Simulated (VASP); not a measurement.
A run of VASP 6.6.1:

The input INCAR:

```
SYSTEM = Ca2O5
PREC = Accurate
ENCUT = 520
EDIFF = 1E-6
ISMEAR = -1
SIGMA = 0.06122561905347299
LREAL = .FALSE.
LASPH = .TRUE.
NELM = 100
ALGO = Normal
ISIF = 2
LWAVE = .FALSE.
LCHARG = .FALSE.
GGA = PE
NBANDS = 63
```

The input KPOINTS:

```
Automatic mesh
0
G
  10 10 10
  0 0 0
```

Contents of POSCAR:

```
Ca2O5
1.0
    5.5637226882      0.0000000000      0.0000000000
    0.0000000000      5.5637226882      0.0000000000
    0.0000000000      0.0000000000      5.5637226882
Ca O
4 10
Direct
    0.0000000000      0.0000000000      0.0000000000
    0.5000000000      0.5000000000      0.0000000000
    0.5000000000      0.0000000000      0.5000000000
    0.0000000000      0.5000000000      0.5000000000
    0.5000000000      0.0000000000      0.0000000000
    0.0000000000      0.5000000000      0.0000000000
    0.0000000000      0.0000000000      0.5000000000
    0.5000000000      0.5000000000      0.5000000000
    0.7500000000      0.7500000000      0.2500000000
    0.7500000000      0.2500000000      0.7500000000
    0.2500000000      0.7500000000      0.7500000000
    0.7500000000      0.2500000000      0.2500000000
    0.2500000000      0.7500000000      0.2500000000
    0.2500000000      0.2500000000      0.7500000000
```

Potentials or basis: VASP PAW PBE potentials, release 64 (Ca_sv, O).

Launch:

```bash
$ cat potpaw_PBE.64/Ca_sv/POTCAR potpaw_PBE.64/O/POTCAR > POTCAR
$ mpirun -np 1 vasp_std > vasp.out
```

Hardware: 1 thread of Intel Xeon 8481C, with other jobs on the host.

Question: Estimate the wall time of this run.

Answer: Run time: 12 min on 1 thread of Intel Xeon 8481C, with other jobs on the host, peak memory 0.53 GiB. Counts: scf iterations 15, k points 56.
